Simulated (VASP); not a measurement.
# MnO in VASP: further runs

The runs below take MnO through single point, relaxation of cell and atoms, with PBE-based screened hybrid with 25 % exact exchange.

Everything below comes from runs of VASP 6.6.1. Logs are shortened: lines on timing, memory, paths and dates and some standing lists are left out, and cuts for length are marked.

## 1. The cell of the first run

The typed cell holds 2 atoms: a = 3.384 Å, b = 3.384 Å, c = 3.385 Å, α = 120.00°, β = 120.00°, γ = 60.00°.

## 2. Single point, PBE-based screened hybrid with 25 % exact exchange, collinear spin, ferromagnetic start

POSCAR reads:

```
MnO
1.0
    2.9310292917     -1.6922659999      0.0019203191
    2.9310292917      1.6922659999      0.0019203191
   -1.9559186211      0.0000000000      2.7621766540
Mn O
1 1
Direct
    0.5000030861      0.5000030861      0.5000070980
    0.7499984139      0.7499984139      0.2499939020
```

INCAR.step1 reads:

```
ALGO = Normal ; EDIFF = 1E-5
ENCUT = 520 ; GGA = PE
ISIF = 2 ; ISMEAR = -1
ISPIN = 2 ; KPAR = 4
LASPH = True ; LCHARG = False
LMAXMIX = 4 ; LORBIT = 11
LREAL = False ; LWAVE = True
MAGMOM = 4 0 ; NBANDS = 20
NELM = 150 ; PREC = Accurate
SIGMA = 0.05
```

INCAR.step2 reads:

```
AEXX = 0.25 ; ALGO = Normal
EDIFF = 1E-6 ; ENCUT = 520
GGA = PE ; HFSCREEN = 0.3
ISIF = 2 ; ISMEAR = -1
ISPIN = 2 ; ISTART = 1
KPAR = 4 ; LASPH = True
LCHARG = False ; LHFCALC = True
LMAXMIX = 4 ; LORBIT = 11
LREAL = False ; LWAVE = False
MAGMOM = 4 0 ; NBANDS = 20
NELM = 150 ; PREC = Accurate
PRECFOCK = Normal ; SIGMA = 0.05
```

KPOINTS reads:

```
k-points
0
Gamma
  5 5 5
```

Potentials or basis: VASP PAW PBE potentials, release 64 (Mn_pv, O).

The run is started by

```console
$ cat potpaw_PBE.64/Mn_pv/POTCAR potpaw_PBE.64/O/POTCAR > POTCAR
$ cp INCAR.step1 INCAR
$ mpirun -np 4 vasp_std > vasp.out
$ cp INCAR.step2 INCAR
$ mpirun -np 4 vasp_std > vasp.out
```

OUTCAR:

```text
AEXX = 0.25
   EDIFF = 1E-6
   ENCUT = 520
   GGA = PE
   HFSCREEN = 0.3
   ISIF = 2
   ISMEAR = -1
   ISPIN = 2
   ISTART = 1
   LASPH = True
   LHFCALC = True
   LORBIT = 11
   LREAL = False
   NELM = 150
   PREC = Accurate
   PRECFOCK = Normal

 ion  position               nearest neighbor table
   1  0.500  0.500  0.500-   2 2.07   2 2.07   2 2.07   2 2.07
   2  0.750  0.750  0.250-   1 2.07   1 2.07   1 2.07   1 2.07

  LATTYP: Found a body centered tetragonal cell.
 ALAT       =     3.3845586891
 C/A-ratio  =     1.4141612787

  Lattice vectors:

 A1 = (   0.9751106706,  -1.6922659999,   2.7640969731)
 A2 = (   2.9310292917,   1.6922659999,   0.0019203191)
 A3 = (  -2.9310292917,   1.6922659999,  -0.0019203191)

Analysis of symmetry for initial positions (statically):
=====================================================================
 Subroutine PRICEL returns:
 Original cell was already a primitive cell.

 Routine SETGRP: Setting up the symmetry group for a
 body centered tetragonal supercell.

 Subroutine GETGRP returns: Found  2 space group operations
 (whereof  2 operations were pure point group operations)
 out of a pool of 16 trial point group operations.

The static configuration has the point symmetry C_1h.

Analysis of symmetry for dynamics (positions and initial velocities):
=====================================================================
 Subroutine PRICEL returns:
 Original cell was already a primitive cell.

 Routine SETGRP: Setting up the symmetry group for a
 body centered tetragonal supercell.

 Subroutine GETGRP returns: Found  2 space group operations
 (whereof  2 operations were pure point group operations)
 out of a pool of 16 trial point group operations.

The dynamic configuration has the point symmetry C_1h.

Analysis of structural, dynamic, and magnetic symmetry:
=====================================================================
 Subroutine PRICEL returns:
 Original cell was already a primitive cell.

 Routine SETGRP: Setting up the symmetry group for a
 body centered tetragonal supercell.

 Subroutine GETGRP returns: Found  2 space group operations
 (whereof  2 operations were pure point group operations)
 out of a pool of 16 trial point group operations.

The overall configuration has the point symmetry C_1h.

 Subroutine INISYM returns: Found  2 space group operations
 (whereof  2 operations are pure point group operations),
 and found     1 'primitive' translations

----------------------------------------------------------------------------------------

[... 124 lines left out ...]
   AEXX    =    0.2500 exact exchange contribution
   HFSCREEN=    0.3000 screening length (either q_TF or 0.3 A-1)
   HFSCREENC=   0.3000 screening length for correlation (either q_TF or 0.3 A-1)
   ENCUTFOCK=  -1.0 apply spherical cutoff to Coloumb kernel
   IVDW    =     0    specifies the selected vdW correction
   LEPSILON=     F    determine dielectric tensor
   LRPA    =     F    only Hartree local field effects (RPA)
 spin polarized calculation
  energy-cutoff  :      520.00
  volume of cell :       27.41
 maximum number of plane-waves:       750
 NGX is ok and might be reduce to    28

 number of electron      19.0000003 magnetization       5.0005017

 Free energy of the ion-electron system (eV)
  ---------------------------------------------------
  ext. energy  EPLUGINS =         0.00000000
  ---------------------------------------------------
  free energy    TOTEN  =       -22.98141291 eV

  energy without entropy =      -22.98047164  energy(sigma->0) =      -22.98094228

 E-fermi :   4.2980     XC(G=0):  -8.6817

 val. band max:        4.2692629514   @ k =   0.0000   0.0000   0.0000
 cond. band min:       5.6318653526   @ k =   0.0000   0.0000   0.0000
 fundamental gap:      1.3626024011
 Fermi energy:         4.2980017506

 spin component 1

 k-point     1 :       0.0000    0.0000    0.0000
  band No.  band energies     occupation
      1     -49.3897      1.00000
      2     -49.3897      1.00000
      3     -49.3897      1.00000
      4     -16.5515      1.00000
      5      -2.1063      1.00000
      6      -2.1062      1.00000
[... 541 lines left out ...]
     19      28.0628      0.00000
     20      28.2100      0.00000

 [... further k-points ...]

 spin component 2

 k-point     1 :       0.0000    0.0000    0.0000
  band No.  band energies     occupation
      1     -42.6820      1.00000
      2     -42.6820      1.00000
      3     -42.6820      1.00000
      4     -16.0665      1.00000
      5       0.0348      1.00000
      6       0.0349      1.00000
[... 541 lines left out ...]
     19      28.7113      0.00000
     20      29.6770      0.00000

 [... further k-points ...]

------------------------ aborting loop because EDIFF is reached ----------------------------------------

  FORCE on cell =-STRESS in cart. coord.  units (eV):
  Direction    XX          YY          ZZ          XY          YZ          ZX
  --------------------------------------------------------------------------------------
  -------------------------------------------------------------------------------------
  Total        0.1122873      0.1121752      0.1123076      0.0000000      0.0000000      0.0000559
  in kB        6.5625029      6.5559544      6.5636912      0.0000000      0.0000000      0.0032658
  external PRESSURE =       6.5607162 kB  Pullay stress =       0.0000000 kB

 VOLUME and BASIS-vectors are now :
 -----------------------------------------------------------------------------
  energy-cutoff  :      520.00
  volume of cell :       27.41
      direct lattice vectors                 reciprocal lattice vectors
     2.931029292 -1.692266000  0.001920319     0.170509433 -0.295461825  0.120739046
     2.931029292  1.692266000  0.001920319     0.170509433  0.295461825  0.120739046
    -1.955918621  0.000000000  2.762176654    -0.000237083  0.000000000  0.361865445

 POSITION                                       TOTAL-FORCE (eV/Angst)
 -----------------------------------------------------------------------------------
      1.95307      0.00000      1.38303        -0.000006      0.000000     -0.000095
      3.90757      0.00000      0.69341         0.000006      0.000000      0.000095
 -----------------------------------------------------------------------------------
    total drift:                                0.000010      0.000000     -0.000004

  FREE ENERGIE OF THE ION-ELECTRON SYSTEM (eV)
  ---------------------------------------------------
  free  energy   TOTEN  =       -22.9814129130 eV

  energy  without entropy=      -22.9804716410  energy(sigma->0) =      -22.98094228

 total charge

# of ion       s       p       d       tot
------------------------------------------
    1        0.228   6.216   4.932  11.377
    2        1.553   3.496   0.000   5.049
--------------------------------------------------
tot          1.781   9.712   4.932  16.426

 magnetization (x)

# of ion       s       p       d       tot
------------------------------------------
    1        0.028   0.050   4.469   4.547
    2        0.014   0.135   0.000   0.149
--------------------------------------------------
tot          0.042   0.185   4.469   4.696
```

OSZICAR.step1:

```text
N       E                     dE             d eps       ncg     rms          rms(c)
DAV:   1     0.177038665185E+03    0.17704E+03   -0.10824E+04  3120   0.109E+03
DAV:   2    -0.957818413731E+01   -0.18662E+03   -0.17436E+03  3200   0.320E+02
DAV:   3    -0.190856654759E+02   -0.95075E+01   -0.93952E+01  3556   0.791E+01
DAV:   4    -0.191659546426E+02   -0.80289E-01   -0.80272E-01  3460   0.755E+00
DAV:   5    -0.191667728886E+02   -0.81825E-03   -0.81823E-03  3520   0.761E-01    0.153E+01
DAV:   6    -0.169285389421E+02    0.22382E+01   -0.12919E+01  4060   0.390E+01    0.148E+01
DAV:   7    -0.164183372316E+02    0.51020E+00   -0.20465E+00  3436   0.213E+01    0.865E+00
DAV:   8    -0.164231073431E+02   -0.47701E-02   -0.19490E-01  3392   0.318E+00    0.495E+00
DAV:   9    -0.164085807822E+02    0.14527E-01   -0.84501E-02  3204   0.259E+00    0.133E+00
DAV:  10    -0.164083394465E+02    0.24134E-03   -0.17469E-02  3228   0.128E+00    0.437E-01
DAV:  11    -0.164090111898E+02   -0.67174E-03   -0.29895E-03  3464   0.524E-01    0.235E-01
DAV:  12    -0.164093613474E+02   -0.35016E-03   -0.28610E-04  3732   0.208E-01    0.666E-02
DAV:  13    -0.164093953241E+02   -0.33977E-04   -0.50688E-05  3340   0.600E-02    0.530E-02
DAV:  14    -0.164094254806E+02   -0.30157E-04   -0.40793E-05  3256   0.451E-02    0.150E-02
DAV:  15    -0.164094237174E+02    0.17632E-05   -0.55851E-06  1880   0.210E-02
   1 F= -.16409424E+02 E0= -.16408261E+02  d E =-.232565E-02  mag=     4.9816
```

Run time: 30 min. Hardware: 4 MPI ranks of AMD EPYC 7R13 (Zen 3), shared host; peak memory 0.28 GiB.

Results:

| Property | Result |
| --- | --- |
| Free energy | -22.9814 eV |
| Pressure | 0.7 GPa |
| Band gap on the k mesh | 0.04 eV |
| Net moment | 5.00 μB per cell |
| Site moments | Mn +4.55; O +0.15 μB |
| Valence electrons inside the program's atomic spheres | Mn 11.38; O 5.05 |

Caveat: the k points lie up to 0.45 Å⁻¹ apart; the smearing spreads over this small gap; the PAW data sets were made with another functional, which shifts forces and pressure a little; a cell with one magnetic atom can't hold antiferromagnetic order, which such compounds often take.

## 3. Relaxation of cell and atoms, PBE-based screened hybrid with 25 % exact exchange, collinear spin, ferromagnetic start

This run uses another cell than the first one, of 14.34 Å³/atom.

POSCAR reads:

```
MnO
1.0
    2.9712935166     -1.7169813801      0.0000000000
    2.9712935166      1.7169813801      0.0000000000
   -1.9846287531      0.0000000000      2.8103092467
Mn O
1 1
Direct
    0.5001990000      0.5001990000      0.5006650000
    0.7498025000      0.7498025000      0.2493360000
```

INCAR.step1 reads:

```
PREC     = Accurate       # precision mode
ENCUT    = 600            # plane-wave cutoff, eV
EDIFF    = 1E-5           # SCF threshold, eV
ISMEAR   = -1             # smearing method
SIGMA    = 0.05           # smearing width, eV
LREAL    = F              # projectors in reciprocal space
LASPH    = T              # aspherical terms in the spheres
NELM     = 150            # most SCF steps
ALGO     = Normal         # electronic algorithm
LWAVE    = T              # write WAVECAR
LCHARG   = F              # write CHGCAR
ISPIN    = 2              # spin polarisation
MAGMOM   = 4 0            # initial moments
LORBIT   = 11             # projections on sites
LMAXMIX  = 4              # l up to which the mixer works
GGA      = PE             # functional
NBANDS   = 20             # bands
KPAR     = 4
```

INCAR.step2 reads:

```
PREC     = Accurate       # precision mode
ENCUT    = 600            # plane-wave cutoff, eV
EDIFF    = 1E-6           # SCF threshold, eV
ISMEAR   = -1             # smearing method
SIGMA    = 0.05           # smearing width, eV
LREAL    = F              # projectors in reciprocal space
LASPH    = T              # aspherical terms in the spheres
NELM     = 150            # most SCF steps
ALGO     = Normal         # electronic algorithm
ISIF     = 3              # what is computed and relaxed
LWAVE    = F              # write WAVECAR
LCHARG   = F              # write CHGCAR
ISPIN    = 2              # spin polarisation
MAGMOM   = 4 0            # initial moments
LORBIT   = 11             # projections on sites
LMAXMIX  = 4              # l up to which the mixer works
GGA      = PE             # functional
LHFCALC  = T              # exact exchange
AEXX     = 0.25           # exact-exchange fraction
HFSCREEN = 0.3            # screening, 1/A
PRECFOCK = Normal       
IBRION   = 2              # ionic algorithm
NSW      = 60             # ionic steps
EDIFFG   = -0.01          # ionic threshold
ISTART   = 1            
KPAR     = 4
```

KPOINTS reads:

```
regular mesh
0
Gamma
  5 5 5
```

Potentials or basis: VASP PAW PBE potentials, release 64 (Mn_pv, O).

The run is started by

```console
$ cat potpaw_PBE.64/Mn_pv/POTCAR potpaw_PBE.64/O/POTCAR > POTCAR
$ cp INCAR.step1 INCAR
$ mpirun -np 4 vasp_std > vasp.out
$ cp INCAR.step2 INCAR
$ mpirun -np 4 vasp_std > vasp.out
```

It took 2.4 h on 4 MPI ranks of AMD EPYC 7R13 (Zen 3), shared host; peak memory 0.3 GiB.

It converged, with:

```yaml
Free_energy: -22.9865 eV
Relaxed_volume: 13.76 Å³/atom
Relaxed_cell: a = 3.385 Å, b = 3.385 Å, c = 3.392 Å, α = 119.98°, β = 119.98°, γ = 60.04°
Space_group_after_relaxing_to_0.1_Å: F-43m (No. 216)
Energy_gained_by_relaxing: 8.7 meV/atom
Ionic_steps: 3
Pressure_after_relaxing: 0.0 GPa
Largest_force_after_relaxing: 0.003 eV/Å
Band_gap_on_the_k_mesh: 0.05 eV
Net_moment: 5.00 μB per cell
Site_moments: Mn +4.55; O +0.15 μB
Valence_electrons_inside_the_program's_atomic_spheres: Mn 11.37; O 5.05
```

Forces on the atoms (eV/Å):
```
Mn   0.001  0.000 -0.003
O   -0.001  0.000  0.003
```

Stress tensor (GPa, compression positive):
```
 0.02  0.00  0.02
 0.00  0.01  0.00
 0.02  0.00 -0.10
```

Step by step:
```
step  energy change (eV)  largest force (eV/Å)  pressure (GPa)  volume (Å³)
   1              0.0000                0.0019           -4.63        28.67
   2             -0.0136                0.0052            2.44        26.99
   3             -0.0175                0.0031           -0.02        27.51
```

Final structure:
```
Mn O
1.0
     2.93130   -1.69382    0.00024
     2.93130    1.69382    0.00024
    -1.95769    0.00000    2.77018
Mn O
1 1
Cartesian
  1.9524 0.0000 1.3871
  3.9076 0.0000 0.6911
```

Levels at points of the mesh, in eV from the valence-band top:
Spin up:
```
           k point  band 10  band 11  band 12  band 13  band 14  band 15
(0.00, 0.00, 0.00)    -0.01    -0.01     0.00     0.05    13.88    13.93
```
Spin down:
```csv
k point,band 4,band 5,band 6,band 7,band 8,band 9,band 10,band 11
"(0.00, 0.00, 0.00)",-20.27,-4.18,-4.17,-4.16,1.41,4.76,4.77,6.64
```

Caveat: the k points lie up to 0.45 Å⁻¹ apart in the final cell; the smearing spreads over this small gap; the PAW data sets were made with another functional, which shifts forces and pressure a little; a cell with one magnetic atom can't hold antiferromagnetic order, which such compounds often take.

The gap in the log of VASP goes by the Fermi energy; the results here count the filled bands.